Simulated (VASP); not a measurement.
# GaN (F-43m) in VASP: notebook

The runs below take GaN through relaxation of cell and atoms, single point, with r2SCAN+rVV10.

All numbers are computed with VASP 6.6.1; they aren't measurements. Logs are shortened: lines on timing, memory, paths and dates and some standing lists are left out, and cuts for length are marked.

## Step 1: The cell of the first run

Symmetry: F-43m, No. 216, cubic system. The conventional cell has a = 4.507 Å, b = 4.507 Å, c = 4.507 Å, α = 90.00°, β = 90.00°, γ = 90.00°. Within 2.6 Å of Ga (site symmetry -43m) lie 4 N at 1.95 Å. N (site symmetry -43m) has 4 Ga at 1.95 Å within 2.6 Å.

## Step 2: Relaxation of cell and atoms, r2SCAN+rVV10

The input, POSCAR:

```
GaN
1.0
    0.0000000000      2.2535006100      2.2535006100
    2.2535006100      0.0000000000      2.2535006100
    2.2535006100      2.2535006100      0.0000000000
Ga N
1 1
Direct
    0.0000000000      0.0000000000      0.0000000000
    0.2500000000      0.2500000000      0.2500000000
```

The input, INCAR.step1:

```
PREC = Accurate
ENCUT = 660
ISMEAR = 0
SIGMA = 0.02
LREAL = F
LASPH = T
NELM = 120
GGA = PE
ALGO = Normal
EDIFF = 1E-5
LWAVE = T
LCHARG = F
GGA_COMPAT = F
IBRION = 2
ISIF = 3
EDIFFG = -0.005
NELMIN = 4
NSW = 100
```

The input, INCAR.step2:

```
PREC = Accurate
ENCUT = 660
EDIFF = 1E-7
ISMEAR = 0
SIGMA = 0.02
LREAL = F
LASPH = T
NELM = 120
ALGO = Normal
ISIF = 3
LWAVE = F
LCHARG = F
METAGGA = R2SCAN
LMIXTAU = T
LUSE_VDW = T
IVDW_NL = 2
BPARAM = 11.95
CPARAM = 0.0093
IBRION = 2
NSW = 100
EDIFFG = -0.002
ISTART = 1
GGA_COMPAT = F
NELMIN = 4
```

The input, KPOINTS:

```
Automatic mesh
0
Gamma
  10 10 10
```

Potentials or basis: VASP PAW PBE potentials, release 64 (Ga_d, N).

Run with:

```
$ cat potpaw_PBE.64/Ga_d/POTCAR potpaw_PBE.64/N/POTCAR > POTCAR
$ cp INCAR.step1 INCAR
$ mpirun -np 1 vasp_std > vasp.out
$ cp INCAR.step2 INCAR
$ mpirun -np 1 vasp_std > vasp.out
```

OUTCAR:

```text
PREC = Accurate
   ENCUT = 660
   EDIFF = 1E-7
   ISMEAR = 0
   LREAL = F
   LASPH = T
   NELM = 120
   ISIF = 3
   METAGGA = R2SCAN
   IVDW_NL = 2
   BPARAM = 11.95
   IBRION = 2
   NSW = 100
   EDIFFG = -0.002
   ISTART = 1
   NELMIN = 4

 ion  position               nearest neighbor table
   1  0.000  0.000  0.000-   2 1.95   2 1.95   2 1.95   2 1.95
   2  0.250  0.250  0.250-   1 1.95   1 1.95   1 1.95   1 1.95

  LATTYP: Found a face centered cubic cell.
 ALAT       =     4.5070012200

  Lattice vectors:

 A1 = (   0.0000000000,   2.2535006100,   2.2535006100)
 A2 = (   2.2535006100,   0.0000000000,   2.2535006100)
 A3 = (   2.2535006100,   2.2535006100,   0.0000000000)

Analysis of symmetry for initial positions (statically):
=====================================================================
 Subroutine PRICEL returns:
 Original cell was already a primitive cell.

 Routine SETGRP: Setting up the symmetry group for a
 face centered cubic supercell.

 Subroutine GETGRP returns: Found 24 space group operations
 (whereof 24 operations were pure point group operations)
 out of a pool of 48 trial point group operations.

The static configuration has the point symmetry T_d .

Analysis of symmetry for dynamics (positions and initial velocities):
=====================================================================
 Subroutine PRICEL returns:
 Original cell was already a primitive cell.

 Routine SETGRP: Setting up the symmetry group for a
 face centered cubic supercell.

 Subroutine GETGRP returns: Found 24 space group operations
 (whereof 24 operations were pure point group operations)
 out of a pool of 48 trial point group operations.

The dynamic configuration has the point symmetry T_d .

 Subroutine INISYM returns: Found 24 space group operations
 (whereof 24 operations are pure point group operations),
 and found     1 'primitive' translations

----------------------------------------------------------------------------------------

                                     Primitive cell

  volume of cell :      22.8877

  direct lattice vectors                    reciprocal lattice vectors
     0.000000000  2.253500610  2.253500610    -0.221877020  0.221877020  0.221877020
     2.253500610  0.000000000  2.253500610     0.221877020 -0.221877020  0.221877020
     2.253500610  2.253500610  0.000000000     0.221877020  0.221877020 -0.221877020

  length of vectors
     3.186931125  3.186931125  3.186931125     0.384302272  0.384302272  0.384302272

  position of ions in fractional coordinates (direct lattice)
     0.000000000  0.000000000  0.000000000
     0.250000000  0.250000000  0.250000000

  ion indices of the primitive-cell ions
   primitive index   ion index
                 1           1
                 2           2

----------------------------------------------------------------------------------------

 KPOINTS: Automatic mesh

Automatic generation of k-mesh.
 Grid dimensions read from file:
 generate k-points for:   10   10   10

 Generating k-lattice:

  Cartesian coordinates                     Fractional coordinates (reciprocal lattice)
    -0.022187702  0.022187702  0.022187702     0.100000000  0.000000000  0.000000000
     0.022187702 -0.022187702  0.022187702     0.000000000  0.100000000  0.000000000
     0.022187702  0.022187702 -0.022187702     0.000000000  0.000000000  0.100000000

  Length of vectors
     0.038430227  0.038430227  0.038430227

  Shift w.r.t. Gamma in fractional coordinates (k-lattice)
     0.000000000  0.000000000  0.000000000

 Subroutine IBZKPT returns following result:
 ===========================================

 Found     47 irreducible k-points:

 Following reciprocal coordinates:
            Coordinates               Weight
  0.000000  0.000000  0.000000      1.000000
  0.100000  0.000000  0.000000      8.000000
  0.200000  0.000000  0.000000      8.000000
  0.300000  0.000000  0.000000      8.000000
  0.400000  0.000000  0.000000      8.000000
  0.500000  0.000000  0.000000      4.000000
[... 16 lines left out ...]
  0.300000  0.300000  0.000000      6.000000
  0.400000  0.300000  0.000000     24.000000
 [... further k-points ...]
   k-points           NKPTS =     47   k-points in BZ     NKDIM =     47   number of bands    NBANDS=     13
   number of dos      NEDOS =    301   number of ions     NIONS =      2
   total plane-waves  NPLWV =  21952
   dimension x,y,z NGX =    28 NGY =   28 NGZ =   28
   dimension x,y,z NGXF=    56 NGYF=   56 NGZF=   56
   ions per type =               1   1
   NGX,Y,Z   is equivalent  to a cutoff of  14.61, 14.61, 14.61 a.u.
   NGXF,Y,Z  is equivalent  to a cutoff of  29.21, 29.21, 29.21 a.u.
 SYSTEM =  unknown system
   PREC   = accura    normal or accurate (medium, high low for compatibility)
   ISTART =      1    job   : 0-new  1-cont  2-samecut
   ICHARG =      0    charge: 1-file 2-atom 10-const
   ISPIN  =      1    spin polarized calculation?
   LNONCOLLINEAR =      F non collinear calculations
   LSORBIT =      F    spin-orbit coupling
   LASPH  =      T    aspherical Exc in radial PAW
   ENCUT  =  660.0 eV  48.51 Ry    6.96 a.u.   6.68  6.68  6.68*2*pi/ulx,y,z
   NELM   =    120;   NELMIN=  4; NELMDL=  0     # of ELM steps
   EDIFF  = 0.1E-06   stopping-criterion for ELM
   LREAL  =      F    real-space projection
   EDIFFG = -.2E-02   stopping-criterion for IOM
   NSW    =    100    number of steps for IOM
   IBRION =      2    ionic relax: 0-MD 1-quasi-New 2-CG
   NFREE  =      1    steps in history (QN), initial steepest desc. (CG)
   ISIF   =      3    stress and relaxation
   ISYM   =      2    0-nonsym 1-usesym 2-fastsym
   POTIM  = 0.5000    time-step for ionic-motion
   TEBEG  =    0.0;   TEEND  =   0.0 temperature during run
   PSTRESS=    0.0 pullay stress
   NELECT =      18.0000    total number of electrons
   NUPDOWN=      -1.0000    fix difference up-down
   EMIN   =  10.00;   EMAX   =-10.00  energy-range for DOS
   EFERMI =   0.00;   METHOD = LEGACY
   ISMEAR =     0;   SIGMA  =   0.02  broadening in eV -4-tet -1-fermi 0-gaus
   EFERMI_NEDOS =   21; number of points for ismear=-14 and -15
   IALGO  =     38    algorithm
   IMIX   =      4    mixing-type and parameters
     AMIX     =   0.40;   BMIX     =  1.00
     AMIX_MAG =   1.60;   BMIX_MAG =  1.00
  volume/ion in A,a.u.               =      11.44        77.23
  Fermi-wavevector in a.u.,A,eV,Ry     =   1.511117  2.855596 31.068543  2.283473
  Thomas-Fermi vector in A             =   2.621216
   LORBIT       =      0    0 simple, 1 ext, 2 COOP (PROOUT), +10 PAW based schemes
   METAGGA = R2SCAN    functional components
   LHFCALC =     F    Hartree Fock is set to
   AEXX    =    0.0000 exact exchange contribution
   IVDW_NL    =     2    kernel type
   BPARAM     =11.9500
   IVDW    =     0    specifies the selected vdW correction
   LEPSILON=     F    determine dielectric tensor
   LRPA    =     F    only Hartree local field effects (RPA)
 conjugate gradient relaxation of ions
 non-spin polarized calculation
 Gauss-broadening in eV      SIGMA  =   0.02
  energy-cutoff  :      660.00
  volume of cell :       22.89
 maximum number of plane-waves:       903
   NGX = 13   NGY = 13   NGZ = 13

--------------------------------------- Ionic step        1  -------------------------------------------

 number of electron      18.0000005 magnetization

 Free energy of the ion-electron system (eV)
  ---------------------------------------------------
  ext. energy  EPLUGINS =         0.00000000
  ---------------------------------------------------
  free energy    TOTEN  =       -21.40211507 eV

  energy without entropy =      -21.40211507  energy(sigma->0) =      -21.40211507

------------------------ aborting loop because EDIFF is reached ----------------------------------------

  FORCE on cell =-STRESS in cart. coord.  units (eV):
  Direction    XX          YY          ZZ          XY          YZ          ZX
  --------------------------------------------------------------------------------------
  -------------------------------------------------------------------------------------
  Total       -0.1928087     -0.1928087     -0.1928087      0.0000000     -0.0000000     -0.0000000
  in kB      -13.4969068    -13.4969068    -13.4969068      0.0000000     -0.0000000     -0.0000000
  external PRESSURE =     -13.4969068 kB  Pullay stress =       0.0000000 kB
[... 93 lines left out ...]
  energy  without entropy=      -21.4028212385  energy(sigma->0) =      -21.40282124

--------------------------------------- Ionic step        4  -------------------------------------------

 number of electron      18.0000005 magnetization

 Free energy of the ion-electron system (eV)
  ---------------------------------------------------
  ext. energy  EPLUGINS =         0.00000000
  ---------------------------------------------------
  free energy    TOTEN  =       -21.40282287 eV

  energy without entropy =      -21.40282287  energy(sigma->0) =      -21.40282287

 E-fermi :   5.2311     XC(G=0): -12.7271

 val. band max:        5.0771106712   @ k =   0.0000   0.0000   0.0000
 cond. band min:       7.2076176906   @ k =   0.0000   0.0000   0.0000
 fundamental gap:      2.1305070195
 Fermi energy:         5.2311463293

 k-point     1 :       0.0000    0.0000    0.0000
  band No.  band energies     occupation
      1     -11.7222      2.00000
      2      -8.7391      2.00000
      3      -8.7391      2.00000
      4      -8.7391      2.00000
      5      -8.3797      2.00000
      6      -8.3797      2.00000
      7       5.0771      2.00000
      8       5.0771      2.00000
      9       5.0771      2.00000
     10       7.2076      0.00000
     11      16.1092      0.00000
     12      16.1092      0.00000
     13      16.1092      0.00000
[... 353 lines left out ...]
 k-point    24 :       0.4000    0.3000    0.0000
  band No.  band energies     occupation
      1     -10.6416      2.00000
      2      -8.5845      2.00000
      3      -8.4982      2.00000
      4      -8.4953      2.00000
      5      -8.3166      2.00000
      6      -7.5724      2.00000
      7      -0.0702      2.00000
      8       2.5157      2.00000
      9       2.8396      2.00000
     10       9.9633      0.00000
     11      12.8745      0.00000
     12      16.6019      0.00000
     13      18.8491      0.00000

 [... further k-points ...]
[... 5 lines left out ...]
  --------------------------------------------------------------------------------------
  -------------------------------------------------------------------------------------
  Total       -0.0031915     -0.0031915     -0.0031915      0.0000000     -0.0000000     -0.0000000
  in kB       -0.2249492     -0.2249492     -0.2249492      0.0000000     -0.0000000     -0.0000000
  external PRESSURE =      -0.2249492 kB  Pullay stress =       0.0000000 kB
[... 17 lines left out ...]
  FREE ENERGIE OF THE ION-ELECTRON SYSTEM (eV)
  ---------------------------------------------------
  free  energy   TOTEN  =       -21.4028228698 eV

  energy  without entropy=      -21.4028228698  energy(sigma->0) =      -21.40282287

 reached required accuracy - stopping structural energy minimisation
```

Run time: 10 min. Hardware: 1 thread of Intel Xeon 8481C, shared host; peak memory 0.28 GiB.

Results:

```yaml
Free_energy: -21.4028 eV
Relaxed_volume: 11.37 Å³/atom
Relaxed_cell: a = 3.180 Å, b = 3.180 Å, c = 3.180 Å, α = 60.00°, β = 60.00°, γ = 60.00°
Space_group_after_relaxing_to_0.1_Å: F-43m (No. 216)
Energy_gained_by_relaxing: 0.4 meV/atom
Ionic_steps: 4
Pressure_after_relaxing: 0.0 GPa
Band_gap_on_the_k_mesh: 2.13 eV
```

The path:
| step | energy change (eV) | largest force (eV/Å) | pressure (GPa) | volume (Å³) |
| --- | --- | --- | --- | --- |
| 1 | 0.0000 | 0.0000 | -1.35 | 22.89 |
| 2 | 0.0000 | 0.0000 | 1.73 | 22.57 |
| 3 | -0.0007 | 0.0000 | 0.12 | 22.72 |
| 4 | -0.0007 | 0.0000 | -0.02 | 22.73 |

Final structure:
```
Ga N
1.0
     0.00000    2.24835    2.24835
     2.24835    0.00000    2.24835
     2.24835    2.24835    0.00000
Ga N
1 1
Direct
  0.00000 0.00000 0.00000
  0.25000 0.25000 0.25000
```

Levels at points of the mesh, in eV from the valence-band top:
```
           k point  band 5  band 6  band 7  band 8  band 9  band 10  band 11  band 12  band 13
(0.00, 0.00, 0.00)  -13.46  -13.46    0.00    0.00    0.00     2.13    11.03    11.03    11.03
(0.50, 0.00, 0.00)  -13.41  -12.34   -7.22   -1.01   -1.01     5.18     9.44    11.01    11.01
(0.50, 0.50, 0.00)  -13.38  -11.96   -6.26   -2.81   -2.81     3.72     7.26    12.58    14.99
```

Caveat: the PAW data sets were made with another functional, which shifts forces and pressure a little.

## Step 3: Single point, r2SCAN+rVV10

This run uses another cell than the first one, of 11.31 Å³/atom.

The input, POSCAR:

```
GaN
1.0
    0.0000000000      2.2443604833      2.2443604833
    2.2443604833      0.0000000000      2.2443604833
    2.2443604833      2.2443604833      0.0000000000
Ga N
1 1
Direct
    0.0000000000      0.0000000000      0.0000000000
    0.2500000000      0.2500000000      0.2500000000
```

The input, INCAR.step1:

```
PREC     = Accurate       # precision mode
ENCUT    = 660            # plane-wave cutoff, eV
ISMEAR   = 0              # smearing method
SIGMA    = 0.02           # smearing width, eV
LREAL    = F              # projectors in reciprocal space
LASPH    = T              # aspherical terms in the spheres
NELM     = 120            # most SCF steps
NBANDS   = 16             # bands
GGA      = PE             # functional
ALGO     = Normal         # electronic algorithm
EDIFF    = 1E-5           # SCF threshold, eV
LWAVE    = T              # write WAVECAR
LCHARG   = F              # write CHGCAR
GGA_COMPAT= F
```

The input, INCAR.step2:

```
PREC     = Accurate       # precision mode
ENCUT    = 660            # plane-wave cutoff, eV
EDIFF    = 1E-6           # SCF threshold, eV
ISMEAR   = 0              # smearing method
SIGMA    = 0.02           # smearing width, eV
LREAL    = F              # projectors in reciprocal space
LASPH    = T              # aspherical terms in the spheres
NELM     = 120            # most SCF steps
ALGO     = Normal         # electronic algorithm
ISIF     = 2              # what is computed and relaxed
LWAVE    = F              # write WAVECAR
LCHARG   = T              # write CHGCAR
METAGGA  = R2SCAN         # meta-GGA
LMIXTAU  = T            
LUSE_VDW = T            
IVDW_NL  = 2            
BPARAM   = 11.95        
CPARAM   = 0.0093       
LELF     = T              # ELF
LVHAR    = T            
NBANDS   = 16             # bands
ISTART   = 1            
GGA_COMPAT= F
```

The input, KPOINTS:

```
regular mesh
0
Gamma
  10 10 10
```

Potentials or basis: VASP PAW PBE potentials, release 64 (Ga_d, N).

Run with:

```
$ cat potpaw_PBE.64/Ga_d/POTCAR potpaw_PBE.64/N/POTCAR > POTCAR
$ cp INCAR.step1 INCAR
$ mpirun -np 1 vasp_std > vasp.out
$ cp INCAR.step2 INCAR
$ mpirun -np 1 vasp_std > vasp.out
```

OUTCAR:

```text
PREC = Accurate
   ENCUT = 660
   EDIFF = 1E-6
   ISMEAR = 0
   LREAL = F
   LASPH = T
   NELM = 120
   ISIF = 2
   METAGGA = R2SCAN
   IVDW_NL = 2
   BPARAM = 11.95
   ISTART = 1

 ion  position               nearest neighbor table
   1  0.000  0.000  0.000-   2 1.94   2 1.94   2 1.94   2 1.94
   2  0.250  0.250  0.250-   1 1.94   1 1.94   1 1.94   1 1.94

  LATTYP: Found a face centered cubic cell.
 ALAT       =     4.4887209666

  Lattice vectors:

 A1 = (   0.0000000000,   2.2443604833,   2.2443604833)
 A2 = (   2.2443604833,   0.0000000000,   2.2443604833)
 A3 = (   2.2443604833,   2.2443604833,   0.0000000000)

Analysis of symmetry for initial positions (statically):
=====================================================================
 Subroutine PRICEL returns:
 Original cell was already a primitive cell.

 Routine SETGRP: Setting up the symmetry group for a
 face centered cubic supercell.

[... 156 lines left out ...]
   NGX = 13   NGY = 13   NGZ = 13

 number of electron      18.0000004 magnetization

 Free energy of the ion-electron system (eV)
  ---------------------------------------------------
  ext. energy  EPLUGINS =         0.00000000
  ---------------------------------------------------
  free energy    TOTEN  =       -21.40215399 eV

  energy without entropy =      -21.40215399  energy(sigma->0) =      -21.40215399

 E-fermi :   5.2821     XC(G=0): -12.7578

 val. band max:        5.1342746518   @ k =   0.0000   0.0000   0.0000
 cond. band min:       7.3010494579   @ k =   0.0000   0.0000   0.0000
 fundamental gap:      2.1667748061
 Fermi energy:         5.2820942404

 k-point     1 :       0.0000    0.0000    0.0000
  band No.  band energies     occupation
      1     -11.7107      2.00000
      2      -8.6852      2.00000
      3      -8.6852      2.00000
      4      -8.6852      2.00000
      5      -8.3198      2.00000
      6      -8.3198      2.00000
[... 433 lines left out ...]
      3      -8.4404      2.00000
      4      -8.4375      2.00000
      5      -8.2558      2.00000
      6      -7.5176      2.00000
[... 8 lines left out ...]
     15      28.5549      0.00000
     16      28.6613      0.00000

 [... further k-points ...]
[... 5 lines left out ...]
  --------------------------------------------------------------------------------------
  -------------------------------------------------------------------------------------
  Total        0.1663549      0.1663549      0.1663549     -0.0000000      0.0000000     -0.0000000
  in kB       11.7879546     11.7879546     11.7879546     -0.0000000      0.0000000     -0.0000000
  external PRESSURE =      11.7879546 kB  Pullay stress =       0.0000000 kB

 VOLUME and BASIS-vectors are now :
 -----------------------------------------------------------------------------
  energy-cutoff  :      660.00
  volume of cell :       22.61
      direct lattice vectors                 reciprocal lattice vectors
     0.000000000  2.244360483  2.244360483    -0.222780611  0.222780611  0.222780611
     2.244360483  0.000000000  2.244360483     0.222780611 -0.222780611  0.222780611
     2.244360483  2.244360483  0.000000000     0.222780611  0.222780611 -0.222780611

 POSITION                                       TOTAL-FORCE (eV/Angst)
 -----------------------------------------------------------------------------------
      0.00000      0.00000      0.00000        -0.000000     -0.000000     -0.000000
      1.12218      1.12218      1.12218         0.000000      0.000000      0.000000
 -----------------------------------------------------------------------------------
    total drift:                               -0.000002     -0.000002     -0.000001

  FREE ENERGIE OF THE ION-ELECTRON SYSTEM (eV)
  ---------------------------------------------------
  free  energy   TOTEN  =       -21.4021539864 eV

  energy  without entropy=      -21.4021539864  energy(sigma->0) =      -21.40215399
```

OUTCAR.step1:

```text
PREC = Accurate
   ENCUT = 660
   ISMEAR = 0
   LREAL = F
   LASPH = T
[... 676 lines left out ...]
 -----------------------------------------------------------------------------------
      0.00000      0.00000      0.00000        -0.000000     -0.000000     -0.000000
      1.12218      1.12218      1.12218         0.000000      0.000000      0.000000
 -----------------------------------------------------------------------------------
    total drift:                                0.000000      0.000000      0.000000

  FREE ENERGIE OF THE ION-ELECTRON SYSTEM (eV)
  ---------------------------------------------------
  free  energy   TOTEN  =       -12.1358071843 eV

  energy  without entropy=      -12.1358071843  energy(sigma->0) =      -12.13580718
```

Run time: 2.3 min. Hardware: 1 thread of Intel Xeon 8481C, shared host; peak memory 0.28 GiB.

Results:

```
Free energy            : -21.4022 eV
Pressure               : 1.2 GPa
Band gap on the k mesh : 2.17 eV
```

Levels at points of the mesh, in eV from the valence-band top:
```csv
k point,band 7,band 8,band 9,band 10,band 11,band 12
"(0.00, 0.00, 0.00)",0.00,0.00,0.00,2.17,11.07,11.07
"(0.50, 0.00, 0.00)",-7.26,-1.01,-1.01,5.22,9.47,11.04
"(0.50, 0.50, 0.00)",-6.28,-2.83,-2.83,3.72,7.29,12.62
```

Caveat: the PAW data sets were made with another functional, which shifts forces and pressure a little.
